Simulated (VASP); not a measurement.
# I (Fmmm) in VASP: settings compared

I is run at these levels: RPBE, PBEsol+D4; tasks: single point, relaxation of cell and atoms.

Program: VASP 6.6.1. These are calculated values, not measurements. Logs are shortened: lines on timing, memory, paths and dates and some standing lists are left out, and cuts for length are marked.

## (1) The cell of the first run

Symmetry: Fmmm, No. 69, orthorhombic system. The conventional cell has a = 4.384 Å, b = 4.731 Å, c = 7.820 Å, α = 90.00°, β = 90.00°, γ = 90.00°. Within 4.2 Å of I (site symmetry mmm) lie 4 I at 3.23 Å.

## (2) Single point, RPBE

File INCAR:

```
SYSTEM = I
ALGO = Normal
EDIFF = 1E-6
ENCUT = 520
GGA = RP
ISIF = 2
ISMEAR = -1
LASPH = .TRUE.
LCHARG = .FALSE.
LREAL = .FALSE.
LWAVE = .FALSE.
NBANDS = 10
NELM = 60
PREC = Accurate
SIGMA = 0.05
```

File KPOINTS:

```
k-points
0
G
  9 9 9
  0 0 0
```

File POSCAR:

```
I
1.0
    0.0000000000      2.3656004428      3.9098401324
    2.1922454667      0.0000000000      3.9098401324
    2.1922454667      2.3656004428      0.0000000000
I
1
Direct
    0.0000000000      0.0000000000      0.0000000000
```

Potentials or basis: VASP PAW PBE potentials, release 64 (I).

Run with:

```sh
cat potpaw_PBE.64/I/POTCAR > POTCAR
mpirun -np 1 vasp_std > vasp.out
```

OUTCAR:

```text
SYSTEM = I
   EDIFF = 1E-6
   ENCUT = 520
   GGA = RP
   ISIF = 2
   ISMEAR = -1
   LASPH = .TRUE.
   LREAL = .FALSE.
   NELM = 60
   PREC = Accurate

 ion  position               nearest neighbor table
   1  0.000  0.000  0.000-

  LATTYP: Found a face centered orthorhombic cell.
 ALAT       =     4.3844909334
 B/A-ratio  =     1.0790764441
 C/A-ratio  =     1.7834864717

  Lattice vectors:

 A1 = (   0.0000000000,   2.3656004428,   3.9098401324)
 A2 = (   2.1922454667,   0.0000000000,   3.9098401324)
 A3 = (   2.1922454667,   2.3656004428,   0.0000000000)

Analysis of symmetry for initial positions (statically):
=====================================================================
 Subroutine PRICEL returns:
 Original cell was already a primitive cell.

 Routine SETGRP: Setting up the symmetry group for a
 face centered orthorhombic supercell.

 Subroutine GETGRP returns: Found  8 space group operations
 (whereof  8 operations were pure point group operations)
 out of a pool of  8 trial point group operations.

The static configuration has the point symmetry D_2h.

Analysis of symmetry for dynamics (positions and initial velocities):
=====================================================================
 Subroutine PRICEL returns:
 Original cell was already a primitive cell.

 Routine SETGRP: Setting up the symmetry group for a
 face centered orthorhombic supercell.

 Subroutine GETGRP returns: Found  8 space group operations
 (whereof  8 operations were pure point group operations)
 out of a pool of  8 trial point group operations.

The dynamic configuration has the point symmetry D_2h.

 Subroutine INISYM returns: Found  8 space group operations
 (whereof  8 operations are pure point group operations),
 and found     1 'primitive' translations

----------------------------------------------------------------------------------------

                                     Primitive cell

  volume of cell :      40.5527

  direct lattice vectors                    reciprocal lattice vectors
     0.000000000  2.365600443  3.909840132    -0.228076649  0.211362828  0.127882467
     2.192245467  0.000000000  3.909840132     0.228076649 -0.211362828  0.127882467
     2.192245467  2.365600443  0.000000000     0.228076649  0.211362828 -0.127882467

  length of vectors
     4.569782852  4.482498193  3.225214046     0.336224818  0.336224818  0.336224818

  position of ions in fractional coordinates (direct lattice)
     0.000000000  0.000000000  0.000000000

  ion indices of the primitive-cell ions
   primitive index   ion index
                 1           1

----------------------------------------------------------------------------------------

 KPOINTS: k-points

Automatic generation of k-mesh.
 Grid dimensions read from file:
 generate k-points for:    9    9    9

 Generating k-lattice:

  Cartesian coordinates                     Fractional coordinates (reciprocal lattice)
    -0.025341850  0.023484759  0.014209163     0.111111111  0.000000000  0.000000000
     0.025341850 -0.023484759  0.014209163     0.000000000  0.111111111  0.000000000
     0.025341850  0.023484759 -0.014209163     0.000000000  0.000000000  0.111111111

  Length of vectors
     0.037358313  0.037358313  0.037358313

  Shift w.r.t. Gamma in fractional coordinates (k-lattice)
     0.000000000  0.000000000  0.000000000

 Subroutine IBZKPT returns following result:
 ===========================================

 Found    125 irreducible k-points:

 Following reciprocal coordinates:
            Coordinates               Weight
  0.000000  0.000000  0.000000      1.000000
  0.111111  0.000000  0.000000      8.000000
  0.222222  0.000000  0.000000      8.000000
  0.333333  0.000000  0.000000      8.000000
  0.444444  0.000000  0.000000      8.000000
  0.111111  0.111111  0.000000      2.000000
[... 16 lines left out ...]
 -0.333333  0.333333 -0.000000      4.000000
  0.444444  0.444444  0.000000      2.000000
 [... further k-points ...]
   k-points           NKPTS =    125   k-points in BZ     NKDIM =    125   number of bands    NBANDS=     10
   number of dos      NEDOS =    301   number of ions     NIONS =      1
   total plane-waves  NPLWV =  31104
   dimension x,y,z NGX =    36 NGY =   36 NGZ =   24
   dimension x,y,z NGXF=    72 NGYF=   72 NGZF=   48
   ions per type =               1
   NGX,Y,Z   is equivalent  to a cutoff of  13.10, 13.35, 12.37 a.u.
   NGXF,Y,Z  is equivalent  to a cutoff of  26.19, 26.70, 24.74 a.u.
 SYSTEM =  I
   PREC   = accura    normal or accurate (medium, high low for compatibility)
   ISTART =      0    job   : 0-new  1-cont  2-samecut
   ICHARG =      2    charge: 1-file 2-atom 10-const
   ISPIN  =      1    spin polarized calculation?
   LNONCOLLINEAR =      F non collinear calculations
   LSORBIT =      F    spin-orbit coupling
   LASPH  =      T    aspherical Exc in radial PAW
   ENCUT  =  520.0 eV  38.22 Ry    6.18 a.u.   8.50  8.33  6.00*2*pi/ulx,y,z
   NELM   =     60;   NELMIN=  2; NELMDL= -5     # of ELM steps
   EDIFF  = 0.1E-05   stopping-criterion for ELM
   LREAL  =      F    real-space projection
   EDIFFG = 0.1E-04   stopping-criterion for IOM
   NSW    =      0    number of steps for IOM
   IBRION =     -1    ionic relax: 0-MD 1-quasi-New 2-CG
   NFREE  =      0    steps in history (QN), initial steepest desc. (CG)
   ISIF   =      2    stress and relaxation
   ISYM   =      2    0-nonsym 1-usesym 2-fastsym
   POTIM  = 0.5000    time-step for ionic-motion
   TEBEG  =    0.0;   TEEND  =   0.0 temperature during run
   PSTRESS=    0.0 pullay stress
   NELECT =       7.0000    total number of electrons
   NUPDOWN=      -1.0000    fix difference up-down
   EMIN   =  10.00;   EMAX   =-10.00  energy-range for DOS
   EFERMI =   0.00;   METHOD = LEGACY
   ISMEAR =    -1;   SIGMA  =   0.05  broadening in eV -4-tet -1-fermi 0-gaus
   EFERMI_NEDOS =   21; number of points for ismear=-14 and -15
   IALGO  =     38    algorithm
   IMIX   =      4    mixing-type and parameters
     AMIX     =   0.40;   BMIX     =  1.00
     AMIX_MAG =   1.60;   BMIX_MAG =  1.00
  volume/ion in A,a.u.               =      40.55       273.66
  Fermi-wavevector in a.u.,A,eV,Ry     =   0.911523  1.722529 11.304731  0.830874
  Thomas-Fermi vector in A             =   2.035812
   LORBIT       =      0    0 simple, 1 ext, 2 COOP (PROOUT), +10 PAW based schemes
   GGA     = RP    functional components
   LHFCALC =     F    Hartree Fock is set to
   AEXX    =    0.0000 exact exchange contribution
   IVDW    =     0    specifies the selected vdW correction
   LEPSILON=     F    determine dielectric tensor
   LRPA    =     F    only Hartree local field effects (RPA)
 non-spin polarized calculation
  energy-cutoff  :      520.00
  volume of cell :       40.55
 maximum number of plane-waves:      1109
 NGX is ok and might be reduce to    36

 number of electron       7.0000000 magnetization

 Free energy of the ion-electron system (eV)
  ---------------------------------------------------
  ext. energy  EPLUGINS =         0.00000000
  ---------------------------------------------------
  free energy    TOTEN  =        -1.09028464 eV

  energy without entropy =       -1.08522191  energy(sigma->0) =       -1.08775328

 E-fermi :   3.6140     XC(G=0):  -8.0423

 val. band max:        3.6063544130   @ k =  -0.2222   0.0000   0.1111
 cond. band min:       3.6431621603   @ k =  -0.1111   0.1111   0.1111
 fundamental gap:      0.0368077473
 Fermi energy:         3.6139556835

 k-point     1 :       0.0000    0.0000    0.0000
  band No.  band energies     occupation
      1     -10.2547      2.00000
      2       1.6355      2.00000
      3       4.3758      0.00000
      4       4.6547      0.00000
      5       8.3981      0.00000
      6      11.0607      0.00000
      7      11.8815      0.00000
      8      15.7798      0.00000
      9      16.1099      0.00000
     10      16.2285      0.00000

 k-point     2 :       0.1111    0.0000    0.0000
  band No.  band energies     occupation
      1     -10.1238      2.00000
      2       1.6363      2.00000
      3       3.4108      1.96622
      4       4.6092      0.00000
      5       8.7466      0.00000
      6      11.4713      0.00000
      7      12.9030      0.00000
      8      13.6888      0.00000
      9      16.0965      0.00000
     10      16.8753      0.00000

 k-point     3 :       0.2222    0.0000    0.0000
  band No.  band energies     occupation
      1      -9.7584      2.00000
      2       1.3428      2.00000
      3       1.7656      2.00000
      4       4.8177      0.00000
      5       9.4594      0.00000
      6      11.7966      0.00000
      7      11.9454      0.00000
      8      15.5855      0.00000
      9      16.5251      0.00000
     10      17.1997      0.00000

 k-point     4 :       0.3333    0.0000    0.0000
  band No.  band energies     occupation
      1      -9.2612      2.00000
      2      -0.3666      2.00000
      3       1.7794      2.00000
      4       5.0893      0.00000
      5       9.2704      0.00000
      6      12.1295      0.00000
      7      12.3230      0.00000
      8      15.7359      0.00000
      9      17.2658      0.00000
     10      17.8388      0.00000
[... 222 lines left out ...]
 k-point    22 :      -0.4444    0.3333   -0.0000
  band No.  band energies     occupation
      1      -9.5743      2.00000
      2       0.1780      2.00000
      3       1.2600      2.00000
      4       4.6682      0.00000
      5      11.3412      0.00000
      6      12.4599      0.00000
      7      14.6460      0.00000
      8      16.9299      0.00000
      9      17.3893      0.00000
     10      17.7729      0.00000

 k-point    23 :      -0.3333    0.3333   -0.0000
  band No.  band energies     occupation
      1      -9.1368      2.00000
      2      -0.4576      2.00000
      3       0.7537      2.00000
      4       4.9944      0.00000
      5      11.0848      0.00000
      6      11.9226      0.00000
      7      14.2368      0.00000
      8      16.0218      0.00000
      9      17.9175      0.00000
     10      18.3190      0.00000

 k-point    24 :       0.4444    0.4444    0.0000
  band No.  band energies     occupation
      1     -10.0194      2.00000
      2      -0.3636      2.00000
      3       4.1639      0.00003
      4       4.4632      0.00000
      5      10.5769      0.00000
      6      11.0186      0.00000
      7      14.2126      0.00000
      8      18.4604      0.00000
      9      18.4730      0.00000
     10      18.6584      0.00000

 [... further k-points ...]

------------------------ aborting loop because EDIFF is reached ----------------------------------------

  FORCE on cell =-STRESS in cart. coord.  units (eV):
  Direction    XX          YY          ZZ          XY          YZ          ZX
  --------------------------------------------------------------------------------------
  -------------------------------------------------------------------------------------
  Total        0.4420286      0.3966146      0.5240541     -0.0000000      0.0000000      0.0000000
  in kB       17.4639067     15.6696659     20.7046126     -0.0000000      0.0000000      0.0000000
  external PRESSURE =      17.9460617 kB  Pullay stress =       0.0000000 kB

 VOLUME and BASIS-vectors are now :
 -----------------------------------------------------------------------------
  energy-cutoff  :      520.00
  volume of cell :       40.55
      direct lattice vectors                 reciprocal lattice vectors
     0.000000000  2.365600443  3.909840132    -0.228076649  0.211362828  0.127882467
     2.192245467  0.000000000  3.909840132     0.228076649 -0.211362828  0.127882467
     2.192245467  2.365600443  0.000000000     0.228076649  0.211362828 -0.127882467

 POSITION                                       TOTAL-FORCE (eV/Angst)
 -----------------------------------------------------------------------------------
      0.00000      0.00000      0.00000         0.000000      0.000000     -0.000000
 -----------------------------------------------------------------------------------
    total drift:                                0.000000      0.000000      0.000000

  FREE ENERGIE OF THE ION-ELECTRON SYSTEM (eV)
  ---------------------------------------------------
  free  energy   TOTEN  =        -1.0902846432 eV

  energy  without entropy=       -1.0852219135  energy(sigma->0) =       -1.08775328
```

It took 16 s on 1 thread of Intel Xeon 6975P-C (Granite Rapids), shared host; peak memory 0.2 GiB.

Results:

```yaml
Free_energy: -1.0903 eV
Pressure: 1.8 GPa
Band_gap_on_the_k_mesh: zero (an odd number of electrons rules out a gap without spin polarisation)
```

Stress tensor (GPa, compression positive):
```
1.75 0.00 0.00
0.00 1.57 0.00
0.00 0.00 2.07
```

Caveat: the PAW data sets were made with another functional, which shifts forces and pressure a little; spin-orbit coupling is left out, which moves the levels of the heavy elements; an odd number of electrons without spin polarisation forces a metal; a magnetic or distorted state may lie lower.

## (3) Relaxation of cell and atoms, PBEsol+D4

File INCAR:

```
SYSTEM = I
PREC = Accurate
ENCUT = 600
EDIFF = 1E-7
ISMEAR = -1
SIGMA = 0.05
LREAL = .False.
LASPH = .True.
NELM = 100
ALGO = Normal
ISIF = 3
LWAVE = .False.
LCHARG = .False.
GGA = PS
IVDW = 13
IBRION = 2
NSW = 80
EDIFFG = -0.01
```

File KPOINTS:

```
regular mesh
0
Gamma
  9 9 9
  0 0 0
```

POSCAR is that of step 2.

Potentials or basis: VASP PAW PBE potentials, release 64 (I).

Run with:

```sh
cat potpaw_PBE.64/I/POTCAR > POTCAR
mpirun -np 1 vasp_std > vasp.out
```

Run time: 3.8 min. Hardware: 1 thread of Intel Xeon 6975P-C (Granite Rapids), shared host; peak memory 0.23 GiB.

Results (log left out):

```
Free energy                           : -1.8965 eV
Relaxed volume                        : 34.78 Å³/atom
Relaxed cell                          : a = 4.164 Å, b = 4.140 Å, c = 3.151 Å, α = 68.10°, β = 67.30°, γ = 44.60°
Space group after relaxing (to 0.1 Å) : Fmmm (No. 69)
Energy gained by relaxing             : 35.3 meV/atom
Ionic steps                           : 18
Pressure after relaxing               : 0.0 GPa
Band gap on the k mesh                : zero (an odd number of electrons rules out a gap without spin polarisation)
Dispersion energy per atom            : -0.236 eV
```

The path:
```csv
step,energy change (eV),largest force (eV/Å),pressure (GPa),volume (Å³)
1,0.0000,0.0000,-2.19,40.55
2,-0.0165,0.0000,0.64,37.39
3,-0.0193,0.0000,-0.24,38.19
4,-0.0235,0.0000,-0.22,37.62
5,-0.0326,0.0000,-0.04,35.90
6,-0.0185,0.0000,1.06,32.46
7,-0.0341,0.0000,0.08,35.21
8,-0.0342,0.0000,0.14,34.97
9,-0.0342,0.0000,-0.25,35.23
10,-0.0343,0.0000,-0.08,35.11
11,-0.0346,0.0000,-0.07,35.10
12,-0.0351,0.0000,-0.02,35.05
13,-0.0352,0.0000,-0.01,35.02
14,-0.0352,0.0000,0.00,35.00
15,-0.0352,0.0000,0.00,34.99
16,-0.0352,0.0000,-0.18,34.99
17,-0.0352,0.0000,-0.06,34.99
18,-0.0353,0.0000,0.02,34.78
```

Final structure:
```
I
1.0
     0.00000    2.25041    3.50373
     2.20567    0.00000    3.50373
     2.20567    2.25041    0.00000
I
1
Direct
  0.00000 0.00000 0.00000
```

Levels at points of the mesh, in eV from the Fermi level:
```csv
k point,band 2,band 3,band 4,band 5,band 6,band 7
"(0.00, 0.00, 0.00)",-1.50,1.08,1.15,4.88,7.49,8.58
```

Caveat: the PAW data sets were made with another functional, which shifts forces and pressure a little; spin-orbit coupling is left out, which moves the levels of the heavy elements; an odd number of electrons without spin polarisation forces a metal; a magnetic or distorted state may lie lower.

The gap in the log of VASP goes by the Fermi energy; the results here count the filled bands.